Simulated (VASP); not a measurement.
Here is a VASP 6.6.1 calculation.

The input INCAR:

```
PREC = Accurate
ENCUT = 520
EDIFF = 1E-8
ISMEAR = -1
SIGMA = 0.03
LREAL = F
LASPH = T
NELM = 100
ALGO = Normal
ISIF = 2
LWAVE = F
LCHARG = F
GGA = CA
LEFG = T
NBANDS = 24
```

Contents of KPOINTS:

```
Automatic mesh
0
Gamma
  15 15 15
```

POSCAR

```
Zr2Au
1.0
   -1.6501782375      1.6501782375      5.8254744962
    1.6501782375     -1.6501782375      5.8254744962
    1.6501782375      1.6501782375     -5.8254744962
Zr Au
2 1
Direct
    0.6596992600      0.6596992600      0.0000000000
    0.3403007400      0.3403007400      0.0000000000
    0.0000000000      0.0000000000      0.0000000000
```

Potentials or basis: VASP PAW LDA potentials, release 64 (Zr_sv, Au).

Command:

```console
$ cat potpaw_LDA.64/Zr_sv/POTCAR potpaw_LDA.64/Au/POTCAR > POTCAR
$ mpirun -np 1 vasp_std > vasp.out
```

(1) Predict the largest force.

(2) Predict the band gap on the k mesh.

(3) What does it give for the pressure?

Answers

(1) 0.029 eV/Å.

(2) zero (an odd number of electrons rules out a gap without spin polarisation).

(3) -6.8 GPa.

Caveat: the cell stands under tension; without QUAD_EFG the Cq values of the log hold for a quadrupole moment of 1 mb, not for the nuclei; spin-orbit coupling is left out, which moves the levels of the heavy elements.

Cost: the VASP run behind this (3 atoms in its input) took 20 min on one MPI rank of Intel Xeon 8481C. The host was shared, so the time is rough.
